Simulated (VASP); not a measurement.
Write the native input for VASP 6.6.1 that does the following.

- Task: single point
- Functional: PBE
- Dispersion: D3(BJ)
- Potentials or basis: VASP PAW PBE potentials, release 64 (Bi_d, Se)
- Cutoff: 500 eV
- k mesh: 3 × 3 × 3
- Occupations: gaussian, width 0.01 eV
- Spin: no spin polarisation
- Dipole correction: no
- Further INCAR settings: ALGO = Normal; EDIFF = 1e-06; NBANDS = 32

The structure of Bi2Se3 lies in POSCAR:

```
Bi2Se3
1.0
    2.0715000000      1.1959810800      9.5453333300
   -2.0715000000      1.1959810800      9.5453333300
    0.0000000000     -2.3919621700      9.5453333300
Bi Se
2 3
Direct
    0.4008000007      0.4008000007      0.4007999990
    0.5992000010      0.5992000010      0.5991999985
    0.0000000000      0.0000000000      0.0000000000
    0.2117000004      0.2117000004      0.2116999995
    0.7883000014      0.7883000014      0.7882999981
```

These files were run (other wordings do the same):

INCAR

```
PREC = Accurate ; ENCUT = 500
EDIFF = 1E-6 ; ISMEAR = 0
SIGMA = 0.01 ; LREAL = False
LASPH = True ; NELM = 120
ALGO = Normal ; ISIF = 2
LWAVE = False ; LCHARG = True
GGA = PE ; IVDW = 12
LELF = True ; LVHAR = True
NBANDS = 32 ; GGA_COMPAT = False
```

KPOINTS

```
Automatic mesh
0
Gamma
  3 3 3
```

Potentials or basis: VASP PAW PBE potentials, release 64 (Bi_d, Se).

Command:

```bash
$ cat potpaw_PBE.64/Bi_d/POTCAR potpaw_PBE.64/Se/POTCAR > POTCAR
$ mpirun -np 1 vasp_std > vasp.out
```

It gave:

```yaml
Pressure: 0.1 GPa
Largest_force: 0.113 eV/Å
Band_gap_on_the_k_mesh: 0.24 eV
Dispersion_energy_per_atom: -0.400 eV
```

Caveat: the k points lie up to 0.59 Å⁻¹ apart; three body term missing; spin-orbit coupling is left out, which moves the levels of the heavy elements.

It took 2.7 min on 1 thread of Intel Xeon 8481C (shared host), peak memory 0.67 GiB.
